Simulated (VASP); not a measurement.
# C in VASP: further runs, part 2 of 2

VASP 6.6.1.

### Step 5. Single point, PBE

This run uses another cell than the first one.

File INCAR:

```
PREC = Accurate
ENCUT = 520
EDIFF = 1E-6
ISMEAR = -1
SIGMA = 0.03
LREAL = False
LASPH = True
NELM = 120
ALGO = Normal
ISIF = 2
LWAVE = False
LCHARG = True
LDIPOL = True
IDIPOL = 3
DIPOL = 0.5 0.5 0.500
GGA = PE
LELF = True
LVHAR = True
LVACPOTAV = True
NBANDS = 8
EFIELD = -0.5
GGA_COMPAT = False
NELMDL = -8
```

File KPOINTS:

```
regular mesh
0
Gamma
  21 21 1
```

File POSCAR:

```
C
1.0
    1.7253857788      0.0000000000      0.0000000000
   -0.8626928894      1.4942279158      0.0000000000
    0.0000000000      0.0000000000     16.0000000000
C
1
Direct
    0.0000000000      0.0000000000      0.5000000000
```

Potentials or basis: VASP PAW PBE potentials, release 64 (C).

Run with:

```bash
cat potpaw_PBE.64/C/POTCAR > POTCAR
mpirun -np 1 vasp_std > vasp.out
```

OUTCAR:

```text
PREC = Accurate
   ENCUT = 520
   EDIFF = 1E-6
   ISMEAR = -1
   LREAL = False
   LASPH = True
   NELM = 120
   ISIF = 2
   GGA = PE
   NELMDL = -8

 ion  position               nearest neighbor table
   1  0.000  0.000  0.500-

  LATTYP: Found a hexagonal cell.
 ALAT       =     1.7253857788
 C/A-ratio  =     9.2732884417

  Lattice vectors:

 A1 = (   1.7253857788,   0.0000000000,   0.0000000000)
 A2 = (  -0.8626928894,   1.4942279158,   0.0000000000)
 A3 = (   0.0000000000,   0.0000000000,  16.0000000000)

Analysis of symmetry for initial positions (statically):
=====================================================================
 Subroutine PRICEL returns:
 Original cell was already a primitive cell.

 Routine SETGRP: Setting up the symmetry group for a
 hexagonal supercell.

 Subroutine GETGRP returns: Found 24 space group operations
 (whereof 24 operations were pure point group operations)
 out of a pool of 24 trial point group operations.

The static configuration has the point symmetry D_6h.

Analysis of symmetry for dynamics (positions and initial velocities):
[... 162 lines left out ...]
 val. band max:       -2.2136502795   @ k =   0.3333   0.0952   0.0000
 cond. band min:      -2.2049495678   @ k =   0.2857   0.1905   0.0000
 fundamental gap:      0.0087007117
 Fermi energy:        -2.2114456079

 k-point     1 :       0.0000    0.0000    0.0000
  band No.  band energies     occupation
      1     -23.3069      2.00000
      2     -10.5918      2.00000
      3       0.0928      0.00000
      4       1.0624      0.00000
      5       2.3751      0.00000
      6       4.0175      0.00000
      7       5.2131      0.00000
      8       7.6985      0.00000
[... 243 lines left out ...]
 k-point    24 :       0.1905    0.0952    0.0000
  band No.  band energies     occupation
      1     -20.1214      2.00000
      2      -6.8383      2.00000
      3       4.0913      0.00000
      4       4.7052      0.00000
      5       5.8911      0.00000
      6       6.8008      0.00000
      7       8.1543      0.00000
      8       8.5203      0.00000

 [... further k-points ...]

------------------------ aborting loop because EDIFF is reached ----------------------------------------

  FORCE on cell =-STRESS in cart. coord.  units (eV):
  Direction    XX          YY          ZZ          XY          YZ          ZX
  --------------------------------------------------------------------------------------
  -------------------------------------------------------------------------------------
  Total       -0.2137005     -0.2137005     -0.0135926      0.0000000      0.0000000     -0.0000000
  in kB       -8.3002876     -8.3002876     -0.5279450      0.0000000      0.0000000     -0.0000000
  external PRESSURE =      -5.7095068 kB  Pullay stress =       0.0000000 kB

 VOLUME and BASIS-vectors are now :
 -----------------------------------------------------------------------------
  energy-cutoff  :      520.00
  volume of cell :       41.25
      direct lattice vectors                 reciprocal lattice vectors
     1.725385779  0.000000000  0.000000000     0.579580528  0.334620974  0.000000000
    -0.862692889  1.494227916  0.000000000     0.000000000  0.669241947  0.000000000
     0.000000000  0.000000000 16.000000000     0.000000000  0.000000000  0.062500000

 POSITION                                       TOTAL-FORCE (eV/Angst)
 -----------------------------------------------------------------------------------
      0.00000      0.00000      8.00000         0.000000     -0.000000     -0.000020
 -----------------------------------------------------------------------------------
    total drift:                               -0.000000     -0.000000     -0.000020

  FREE ENERGIE OF THE ION-ELECTRON SYSTEM (eV)
  ---------------------------------------------------
  free  energy   TOTEN  =        -5.2924542356 eV

  energy  without entropy=       -5.2900602925  energy(sigma->0) =       -5.29125726
```

OSZICAR:

```text
N       E                     dE             d eps       ncg     rms          rms(c)
DAV:   1     0.176735637139E+02    0.17674E+02   -0.22302E+03   768   0.394E+02
DAV:   2    -0.488606464529E+01   -0.22560E+02   -0.16462E+02  1112   0.663E+01
DAV:   3    -0.538597245166E+01   -0.49991E+00   -0.49968E+00  1024   0.140E+01
[... 13 lines left out ...]
DAV:  17    -0.529240380694E+01   -0.13037E-03   -0.26692E-05  1040   0.168E-02    0.439E-03
DAV:  18    -0.529243298346E+01   -0.29177E-04   -0.59574E-06  1104   0.997E-03    0.233E-03
DAV:  19    -0.529245122990E+01   -0.18246E-04   -0.15628E-06  1032   0.428E-03    0.830E-04
DAV:  20    -0.529245370543E+01   -0.24755E-05   -0.13275E-07   800   0.152E-03    0.350E-04
DAV:  21    -0.529245423559E+01   -0.53015E-06   -0.19181E-08   968   0.548E-04
   1 F= -.52924542E+01 E0= -.52912573E+01  d E =-.239394E-02
```

stdout:

```text
POSCAR found type information on POSCAR C
 POSCAR found :  1 types and       1 ions
 scaLAPACK will be used
 LDA part: xc-table for (Slater+PW92), standard interpolation
 POSCAR, INCAR and KPOINTS ok, starting setup
[... 28 lines left out ...]
|           W    W  A    A  R    R  N    N  II  N    N   GGGG   !!!           |
|                                                                             |
|     Did not find any points to average over, which means that no vacuum     |
|     field-free region was found. Please increase the size of  your cell     |
|     in the dimension of the dipole correction to obtain accurate            |
|     workfunction values.                                                    |
|                                                                             |
 -----------------------------------------------------------------------------
```

It took 14 s on 1 thread of Intel Xeon Platinum 8559C (Emerald Rapids), shared host; peak memory 0.15 GiB.

What came out:

```yaml
Free_energy: -5.2925 eV
Band_gap_on_the_k_mesh: zero (bands 2 and 3 overlap by 1.23 eV)
```

### Step 6. The runs side by side

| cell | electric field (eV/Å) | gap on the mesh (eV) |
| --- | --- | --- |
| a = 1.587, b = 1.587, c = 16.000 Å, angles 90.0, 90.0, 120.0°, 1 atom | - | none |
| a = 1.725, b = 1.725, c = 16.000 Å, angles 90.0, 90.0, 120.0°, 1 atom | - | none |
| a = 1.725, b = 1.725, c = 16.000 Å, angles 90.0, 90.0, 120.0°, 1 atom | -0.5 eV/Å | none |

Alike in all rows: task single point; level PBE; potentials or basis VASP PAW PBE potentials, release 64 (C); no spin polarisation; k mesh 21 × 21 × 1; cutoff (eV) 520; smearing fermi-dirac 0.03 eV.

Total energies depend on the potentials used, so only differences within one code and one set of settings carry meaning.
